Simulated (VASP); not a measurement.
# WSe2 in VASP: single point with LDA

Aim: the single point of WSe2 with LDA.

Program: VASP 6.6.1. These are calculated values, not measurements. Logs are shortened: lines on timing, memory, paths and dates and some standing lists are left out, and cuts for length are marked.

## (1) The cell of the first run

The cell holds a sheet with vacuum, 3 atoms: a = 3.247 Å, b = 3.247 Å, c = 30.520 Å, α = 90.00°, β = 90.00°, γ = 120.00°.

## (2) Single point, LDA

INCAR reads:

```
SYSTEM = WSe2
  PREC = Accurate
  ENCUT = 400
  EDIFF = 1E-6
  ISMEAR = 0
  SIGMA = 0.03
  LREAL = .FALSE.
  LASPH = .TRUE.
  NELM = 120
  ALGO = Normal
  ISIF = 2
  LWAVE = .FALSE.
  LCHARG = .FALSE.
  LDIPOL = .TRUE.
  IDIPOL = 3
  DIPOL = 0.5 0.5 0.284
  NBANDS = 20
  GGA_COMPAT = .FALSE.
  NELMDL = -8
```

KPOINTS reads:

```
Automatic mesh
0
G
  12 12 1
  0 0 0
```

POSCAR reads:

```
WSe2
1.0
    3.2472422468      0.0000000000      0.0000000000
   -1.6236211234      2.8121942780      0.0000000000
    0.0000000000      0.0000000000     30.5199999966
Se W
2 1
Direct
    0.6666666667      0.3333333333      0.2298528270
    0.6666666667      0.3333333333      0.3389545125
    0.3333333333      0.6666666667      0.2844036698
```

Potentials or basis: VASP PAW LDA potentials, release 64 (Se, W_sv).

Command:

```
$ cat potpaw_LDA.64/Se/POTCAR potpaw_LDA.64/W_sv/POTCAR > POTCAR
$ mpirun -np 1 vasp_std > vasp.out
```

OUTCAR:

```text
SYSTEM = WSe2
   PREC = Accurate
   ENCUT = 400
   EDIFF = 1E-6
   ISMEAR = 0
   LREAL = .FALSE.
   LASPH = .TRUE.
   NELM = 120
   ISIF = 2
   NELMDL = -8

 ion  position               nearest neighbor table
   1  0.667  0.333  0.230-   3 2.51   3 2.51   3 2.51
   2  0.667  0.333  0.339-   3 2.51   3 2.51   3 2.51
   3  0.333  0.667  0.284-   2 2.51   2 2.51   2 2.51   1 2.51   1 2.51   1 2.51

  LATTYP: Found a hexagonal cell.
 ALAT       =     3.2472422468
 C/A-ratio  =     9.3987444351

  Lattice vectors:

 A1 = (   3.2472422468,   0.0000000000,   0.0000000000)
 A2 = (  -1.6236211234,   2.8121942780,   0.0000000000)
 A3 = (   0.0000000000,   0.0000000000,  30.5199999966)

Analysis of symmetry for initial positions (statically):
=====================================================================
 Subroutine PRICEL returns:
 Original cell was already a primitive cell.

 Routine SETGRP: Setting up the symmetry group for a
 hexagonal supercell.

 Subroutine GETGRP returns: Found 12 space group operations
 (whereof  6 operations were pure point group operations)
 out of a pool of 24 trial point group operations.

The static configuration has the point symmetry C_3v.
 The point group associated with its full space group is D_3h.

Analysis of symmetry for dynamics (positions and initial velocities):
=====================================================================
 Subroutine PRICEL returns:
 Original cell was already a primitive cell.

 Routine SETGRP: Setting up the symmetry group for a
 hexagonal supercell.

 Subroutine GETGRP returns: Found 12 space group operations
 (whereof  6 operations were pure point group operations)
 out of a pool of 24 trial point group operations.

The dynamic configuration has the point symmetry C_3v.
 The point group associated with its full space group is D_3h.

 Subroutine INISYM returns: Found 12 space group operations
 (whereof  6 operations are pure point group operations),
 and found     1 'primitive' translations

----------------------------------------------------------------------------------------

                                     Primitive cell

  volume of cell :     278.7049

  direct lattice vectors                    reciprocal lattice vectors
     3.247242247  0.000000000  0.000000000     0.307953618  0.177797105  0.000000000
[... 86 lines left out ...]
   IBRION =     -1    ionic relax: 0-MD 1-quasi-New 2-CG
   NFREE  =      0    steps in history (QN), initial steepest desc. (CG)
   ISIF   =      2    stress and relaxation
   ISYM   =      2    0-nonsym 1-usesym 2-fastsym
   POTIM  = 0.5000    time-step for ionic-motion
   TEBEG  =    0.0;   TEEND  =   0.0 temperature during run
   PSTRESS=    0.0 pullay stress
   NELECT =      26.0000    total number of electrons
   NUPDOWN=      -1.0000    fix difference up-down
   EMIN   =  10.00;   EMAX   =-10.00  energy-range for DOS
   EFERMI =   0.00;   METHOD = LEGACY
   ISMEAR =     0;   SIGMA  =   0.03  broadening in eV -4-tet -1-fermi 0-gaus
   EFERMI_NEDOS =   21; number of points for ismear=-14 and -15
   IALGO  =     38    algorithm
   IMIX   =      4    mixing-type and parameters
     AMIX     =   0.40;   BMIX     =  1.00
     AMIX_MAG =   1.60;   BMIX_MAG =  1.00
  volume/ion in A,a.u.               =      92.90       626.93
  Fermi-wavevector in a.u.,A,eV,Ry     =   0.742479  1.403083  7.500562  0.551276
  Thomas-Fermi vector in A             =   1.837368
   LORBIT       =      0    0 simple, 1 ext, 2 COOP (PROOUT), +10 PAW based schemes
   GGA     = CA    functional components
   LHFCALC =     F    Hartree Fock is set to
   AEXX    =    0.0000 exact exchange contribution
   IVDW    =     0    specifies the selected vdW correction
   LEPSILON=     F    determine dielectric tensor
   LRPA    =     F    only Hartree local field effects (RPA)
 non-spin polarized calculation
 Gauss-broadening in eV      SIGMA  =   0.03
  energy-cutoff  :      400.00
  volume of cell :      278.70
 maximum number of plane-waves:      5096
 NGX is ok and might be reduce to    24

 dipolmoment           0.000000      0.000000     -0.000002 electrons x Angstroem

 number of electron      26.0000000 magnetization

 dipolmoment           0.000000      0.000000      0.000006 electrons x Angstroem

 Free energy of the ion-electron system (eV)
  ---------------------------------------------------
  ext. energy  EPLUGINS =         0.00000000
  ---------------------------------------------------
  free energy    TOTEN  =       -24.12361455 eV

  energy without entropy =      -24.12361455  energy(sigma->0) =      -24.12361455

 E-fermi :  -2.6936     XC(G=0):  -2.7301

 val. band max:       -2.9152273246   @ k =   0.3333   0.3333   0.0000
 cond. band min:      -1.2179647505   @ k =   0.1667   0.1667   0.0000
 fundamental gap:      1.6972625741
 Fermi energy:        -2.6936347624

 k-point     1 :       0.0000    0.0000    0.0000
  band No.  band energies     occupation
      1     -76.3926      2.00000
      2     -40.9432      2.00000
      3     -40.7645      2.00000
      4     -40.7645      2.00000
      5     -17.8888      2.00000
      6     -16.5537      2.00000
[... 426 lines left out ...]
     19       3.7271      0.00000
     20       5.7766      0.00000

------------------------ aborting loop because EDIFF is reached ----------------------------------------

 vacuum level on the upper side and lower side of the slab       (xc-potential included)        -0.007        -0.007

  FORCE on cell =-STRESS in cart. coord.  units (eV):
  Direction    XX          YY          ZZ          XY          YZ          ZX
  --------------------------------------------------------------------------------------
  -------------------------------------------------------------------------------------
  Total        0.2470084      0.2470084      0.3236517      0.0000000     -0.0000000     -0.0000000
  in kB        1.4199653      1.4199653      1.8605609      0.0000000     -0.0000000     -0.0000000
  external PRESSURE =       1.5668305 kB  Pullay stress =       0.0000000 kB

 VOLUME and BASIS-vectors are now :
 -----------------------------------------------------------------------------
  energy-cutoff  :      400.00
  volume of cell :      278.70
      direct lattice vectors                 reciprocal lattice vectors
     3.247242247  0.000000000  0.000000000     0.307953618  0.177797105  0.000000000
    -1.623621123  2.812194278  0.000000000     0.000000000  0.355594209  0.000000000
     0.000000000  0.000000000 30.519999997     0.000000000  0.000000000  0.032765400

 POSITION                                       TOTAL-FORCE (eV/Angst)
 -----------------------------------------------------------------------------------
      1.62362      0.93740      7.01511        -0.000000      0.000000     -0.104798
      1.62362      0.93740     10.34489        -0.000000      0.000000      0.104798
     -0.00000      1.87480      8.68000         0.000000     -0.000000     -0.000000
 -----------------------------------------------------------------------------------
    total drift:                               -0.000000      0.000000      0.000252

  FREE ENERGIE OF THE ION-ELECTRON SYSTEM (eV)
  ---------------------------------------------------
  free  energy   TOTEN  =       -24.1236145482 eV

  energy  without entropy=      -24.1236145482  energy(sigma->0) =      -24.12361455

 vacuum level on the upper side and lower side of the slab         2.455         2.455
```

Wall time 82 s (1 thread of Intel Xeon 8481C, shared host); peak memory 0.29 GiB.

Results:

```
Free energy            : -24.1236 eV
Largest force          : 0.105 eV/Å
Band gap on the k mesh : 1.70 eV (least direct gap 1.75 eV)
```

Forces in eV/Å, atoms in the order of the input:
```
Se   0.000  0.000 -0.105
Se   0.000  0.000  0.105
W    0.000  0.000  0.000
```

Caveat: spin-orbit coupling is left out, which moves the levels of the heavy elements.
